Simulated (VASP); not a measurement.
# TiAl (P-6m2) in VASP: single point with HSE06

Aim: the single point of TiAl with HSE06.

Everything below comes from runs of VASP 6.6.1. Logs are shortened: lines on timing, memory, paths and dates and some standing lists are left out, and cuts for length are marked.

**1. The cell of the first run**

It takes space group P-6m2 (No. 187, hexagonal). The conventional cell has a = 2.848 Å, b = 2.848 Å, c = 4.619 Å, α = 90.00°, β = 90.00°, γ = 120.00°. Within 3.7 Å of Ti (site symmetry -6m2) lie 6 Al at 2.83 Å and 6 Ti at 2.85 Å. Within 3.7 Å of Al (site symmetry -6m2) lie 6 Ti at 2.83 Å and 6 Al at 2.85 Å.

**2. Single point, HSE06**

The input, POSCAR:

```
TiAl
1.0
    2.8475335186      0.0000000029      0.0000000000
   -1.4237667618      2.4660363638      0.0000000000
    0.0000000000      0.0000000000      4.6192521805
Ti Al
1 1
Direct
    0.0000000000      0.0000000000      0.0000000000
    0.3333333333      0.6666666667      0.5000000000
```

The input, INCAR.step1:

```
ALGO = Normal
EDIFF = 1E-5
ENCUT = 520
GGA = PE
ISIF = 2
ISMEAR = 0
LASPH = True
LCHARG = False
LREAL = False
LWAVE = True
NBANDS = 14
NELM = 60
PREC = Accurate
SIGMA = 0.1
```

The input, INCAR.step2:

```
ALGO = Normal
EDIFF = 1E-7
ENCUT = 520
GGA = PE
HFSCREEN = 0.2079
ISIF = 2
ISMEAR = 0
ISTART = 1
LASPH = True
LCHARG = False
LHFCALC = True
LREAL = False
LWAVE = False
NBANDS = 14
NELM = 60
PREC = Accurate
PRECFOCK = Normal
SIGMA = 0.1
```

The input, KPOINTS:

```
k-points
0
Gamma
  9 9 4
```

Potentials or basis: VASP PAW PBE potentials, release 64 (Ti_sv, Al).

Launch:

```
$ cat potpaw_PBE.64/Ti_sv/POTCAR potpaw_PBE.64/Al/POTCAR > POTCAR
$ cp INCAR.step1 INCAR
$ mpirun -np 1 vasp_std > vasp.out
$ cp INCAR.step2 INCAR
$ mpirun -np 1 vasp_std > vasp.out
```

OUTCAR:

```text
EDIFF = 1E-7
   ENCUT = 520
   GGA = PE
   HFSCREEN = 0.2079
   ISIF = 2
   ISMEAR = 0
   ISTART = 1
   LASPH = True
   LHFCALC = True
   LREAL = False
   NELM = 60
   PREC = Accurate
   PRECFOCK = Normal

 ion  position               nearest neighbor table
   1  0.000  0.000  0.000-   2 2.83   2 2.83   2 2.83   2 2.83   2 2.83   2 2.83
   2  0.333  0.667  0.500-   1 2.83   1 2.83   1 2.83   1 2.83   1 2.83   1 2.83

  LATTYP: Found a hexagonal cell.
 ALAT       =     2.8475335186
 C/A-ratio  =     1.6221941376

  Lattice vectors:

 A1 = (   2.8475335186,   0.0000000029,   0.0000000000)
 A2 = (  -1.4237667618,   2.4660363638,   0.0000000000)
 A3 = (   0.0000000000,   0.0000000000,   4.6192521805)

Analysis of symmetry for initial positions (statically):
=====================================================================
 Subroutine PRICEL returns:
 Original cell was already a primitive cell.

 Routine SETGRP: Setting up the symmetry group for a
 hexagonal supercell.

 Subroutine GETGRP returns: Found 12 space group operations
 (whereof 12 operations were pure point group operations)
 out of a pool of 24 trial point group operations.

The static configuration has the point symmetry D_3h.

Analysis of symmetry for dynamics (positions and initial velocities):
=====================================================================
 Subroutine PRICEL returns:
 Original cell was already a primitive cell.

 Routine SETGRP: Setting up the symmetry group for a
 hexagonal supercell.

 Subroutine GETGRP returns: Found 12 space group operations
 (whereof 12 operations were pure point group operations)
 out of a pool of 24 trial point group operations.

The dynamic configuration has the point symmetry D_3h.

 Subroutine INISYM returns: Found 12 space group operations
 (whereof 12 operations are pure point group operations),
 and found     1 'primitive' translations

----------------------------------------------------------------------------------------

                                     Primitive cell

  volume of cell :      32.4369

  direct lattice vectors                    reciprocal lattice vectors
     2.847533519  0.000000003  0.000000000     0.351181116  0.202754512  0.000000000
    -1.423766762  2.466036364  0.000000000    -0.000000000  0.405509024  0.000000000
     0.000000000  0.000000000  4.619252181     0.000000000  0.000000000  0.216485258

  length of vectors
[... 101 lines left out ...]
     AMIX     =   0.40;   BMIX     =  1.00
     AMIX_MAG =   1.60;   BMIX_MAG =  1.00
  volume/ion in A,a.u.               =      16.22       109.45
  Fermi-wavevector in a.u.,A,eV,Ry     =   1.265975  2.392347 21.805970  1.602694
  Thomas-Fermi vector in A             =   2.399200
   LORBIT       =      0    0 simple, 1 ext, 2 COOP (PROOUT), +10 PAW based schemes
   GGA     = PE    functional components
   LHFCALC =     T    Hartree Fock is set to
   PRECFOCK=normal    Normal, Fast or Accurate (Low or Medium for compatibility)
   ENCUT4O =  -1.0   cutoff for four orbital integrals eV
   NKREDX  =     1    reduce k-point grid by
   NKREDY  =     1    reduce k-point grid by
   NKREDZ  =     1    reduce k-point grid by
   AEXX    =    0.2500 exact exchange contribution
   HFSCREEN=    0.2079 screening length (either q_TF or 0.3 A-1)
   HFSCREENC=   0.2079 screening length for correlation (either q_TF or 0.3 A-1)
   ENCUTFOCK=  -1.0 apply spherical cutoff to Coloumb kernel
   IVDW    =     0    specifies the selected vdW correction
   LEPSILON=     F    determine dielectric tensor
   LRPA    =     F    only Hartree local field effects (RPA)
 non-spin polarized calculation
 Gauss-broadening in eV      SIGMA  =   0.10
  energy-cutoff  :      520.00
  volume of cell :       32.44
 maximum number of plane-waves:       888
 NGX is ok and might be reduce to    24

 number of electron      15.0000005 magnetization

 Free energy of the ion-electron system (eV)
  ---------------------------------------------------
  ext. energy  EPLUGINS =         0.00000000
  ---------------------------------------------------
  free energy    TOTEN  =       -14.12665456 eV

  energy without entropy =      -14.11735853  energy(sigma->0) =      -14.12200654

 E-fermi :   8.1002     XC(G=0):  -9.0902

 val. band max:        8.0948787002   @ k =   0.3333   0.0000   0.5000
 cond. band min:       8.1099516481   @ k =   0.3333   0.3333   0.2500
 fundamental gap:      0.0150729479
 Fermi energy:         8.1001653635

 k-point     1 :       0.0000    0.0000    0.0000
  band No.  band energies     occupation
      1     -53.2820      2.00000
      2     -27.9653      2.00000
      3     -27.4923      2.00000
      4     -27.4923      2.00000
      5      -2.3307      2.00000
      6       5.1062      2.00000
      7       5.7180      2.00000
      8      10.0356      0.00000
      9      10.0356      0.00000
     10      11.8748      0.00000
     11      11.8748      0.00000
     12      12.8764      0.00000
     13      22.2433      0.00000
     14      22.2433      0.00000
[... 377 lines left out ...]
      1     -53.1576      2.00000
      2     -27.9611      2.00000
      3     -27.9503      2.00000
      4     -27.8246      2.00000
      5       5.8729      2.00000
      6       5.9297      2.00000
      7       6.2387      2.00000
      8       7.2801      2.00000
      9       8.1100      0.88993
     10      11.3290      0.00000
     11      11.4487      0.00000
     12      12.2965      0.00000
     13      15.7327      0.00000
     14      16.1130      0.00000

 [... further k-points ...]

------------------------ aborting loop because EDIFF is reached ----------------------------------------

  FORCE on cell =-STRESS in cart. coord.  units (eV):
  Direction    XX          YY          ZZ          XY          YZ          ZX
  --------------------------------------------------------------------------------------
  -------------------------------------------------------------------------------------
  Total        0.4738470      0.4738470      0.1099069      0.0000000     -0.0000000     -0.0000000
  in kB       23.4050027     23.4050027      5.4286971      0.0000000     -0.0000000     -0.0000000
  external PRESSURE =      17.4129008 kB  Pullay stress =       0.0000000 kB

 VOLUME and BASIS-vectors are now :
 -----------------------------------------------------------------------------
  energy-cutoff  :      520.00
  volume of cell :       32.44
      direct lattice vectors                 reciprocal lattice vectors
     2.847533519  0.000000003  0.000000000     0.351181116  0.202754512  0.000000000
    -1.423766762  2.466036364  0.000000000    -0.000000000  0.405509024  0.000000000
     0.000000000  0.000000000  4.619252181     0.000000000  0.000000000  0.216485258

 POSITION                                       TOTAL-FORCE (eV/Angst)
 -----------------------------------------------------------------------------------
      0.00000      0.00000      0.00000        -0.000000      0.000000      0.000000
     -0.00000      1.64402      2.30963         0.000000      0.000000      0.000000
 -----------------------------------------------------------------------------------
    total drift:                               -0.000000      0.000000     -0.000000

  FREE ENERGIE OF THE ION-ELECTRON SYSTEM (eV)
  ---------------------------------------------------
  free  energy   TOTEN  =       -14.1266545626 eV

  energy  without entropy=      -14.1173585264  energy(sigma->0) =      -14.12200654
```

OUTCAR.step1:

```text
EDIFF = 1E-5
   ENCUT = 520
   GGA = PE
   ISIF = 2
   ISMEAR = 0
[... 631 lines left out ...]
 -----------------------------------------------------------------------------------
      0.00000      0.00000      0.00000        -0.000000     -0.000000      0.000000
     -0.00000      1.64402      2.30963         0.000000      0.000000      0.000000
 -----------------------------------------------------------------------------------
    total drift:                                0.000000     -0.000000      0.000000

  FREE ENERGIE OF THE ION-ELECTRON SYSTEM (eV)
  ---------------------------------------------------
  free  energy   TOTEN  =       -12.0846764154 eV

  energy  without entropy=      -12.0715278019  energy(sigma->0) =      -12.07810211
```

OSZICAR.step1:

```text
N       E                     dE             d eps       ncg     rms          rms(c)
DAV:   1     0.101476654289E+03    0.10148E+03   -0.71560E+03  1014   0.110E+03
DAV:   2    -0.766375453156E+01   -0.10914E+03   -0.10459E+03  1038   0.305E+02
DAV:   3    -0.133744142190E+02   -0.57107E+01   -0.55979E+01  1516   0.670E+01
DAV:   4    -0.135474623578E+02   -0.17305E+00   -0.17290E+00  1142   0.102E+01
DAV:   5    -0.135536748880E+02   -0.62125E-02   -0.62121E-02  1526   0.186E+00    0.939E+00
DAV:   6    -0.123855589061E+02    0.11681E+01   -0.60694E+00  1144   0.299E+01    0.369E+00
DAV:   7    -0.121087085069E+02    0.27685E+00   -0.65583E-01  1122   0.960E+00    0.204E+00
DAV:   8    -0.120872118387E+02    0.21497E-01   -0.16489E-01  1164   0.434E+00    0.728E-01
DAV:   9    -0.120872167653E+02   -0.49266E-05   -0.46481E-02  1092   0.289E+00    0.486E-01
DAV:  10    -0.120846300931E+02    0.25867E-02   -0.88333E-03  1074   0.115E+00    0.756E-02
DAV:  11    -0.120846759545E+02   -0.45861E-04   -0.67493E-04  1376   0.234E-01    0.369E-02
DAV:  12    -0.120846764154E+02   -0.46095E-06   -0.21921E-05  1044   0.453E-02
   1 F= -.12084676E+02 E0= -.12078102E+02  d E =-.131486E-01
```

Wall time 2.7 h (1 thread of Oxide Virtual Turin-like, shared host); peak memory 0.27 GiB.

What came out:

```
Free energy            : -14.1267 eV
Pressure               : 1.7 GPa
Band gap on the k mesh : zero (an odd number of electrons rules out a gap without spin polarisation)
```

Levels at points of the mesh, in eV from the Fermi level:
```
           k point  band 5  band 6  band 7  band 8  band 9  band 10
(0.00, 0.00, 0.00)  -10.43   -2.99   -2.38    1.94    1.94     3.77
(0.00, 0.00, 0.50)   -9.33   -6.43   -0.60    1.95    1.95     3.68
```

Caveat: the PAW data sets were made with another functional, which shifts forces and pressure a little.
